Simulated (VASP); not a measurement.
NbC: single point with revPBE+D3(BJ)

The system is NbC.

```xyz
2
Lattice="0.0000 2.2150 2.2150 2.2150 0.0000 2.2150 2.2150 2.2150 0.0000" Properties=species:S:1:pos:R:3 pbc="T T T"
Nb    0.0000    0.0000    0.0000
C     2.2150    2.2150    2.2150
```

| Property | Result |
| --- | --- |
| Program | VASP 6.6.1 |
| Task | single point |
| Functional | revPBE |
| Dispersion | D3(BJ) |
| Potentials or basis | VASP PAW PBE potentials, release 64 (Nb_sv, C) |
| Cutoff | 600 eV |
| k mesh | 11 × 11 × 11 |
| Occupations | methfessel-paxton, width 0.1 eV |
| Spin | no spin polarisation |

The pressure is -0.7 GPa. The band gap on the k mesh is zero (an odd number of electrons rules out a gap without spin polarisation). The dispersion energy per atom is -0.953 eV.

Levels at points of the mesh, in eV from the Fermi level:
```
           k point  band 5  band 6  band 7  band 8  band 9  band 10  band 11  band 12  band 13  band 14
(0.00, 0.00, 0.00)  -13.77   -1.49   -1.49   -1.49   -0.38    -0.38    -0.38     0.23     0.23     7.78
```

It took 51 s on 1 thread of Intel Xeon 8259CL, with other jobs on the host, peak memory 0.18 GiB.

Caveat: the PAW data sets were made with another functional, which shifts forces and pressure a little; an odd number of electrons without spin polarisation forces a metal; a magnetic or distorted state may lie lower.
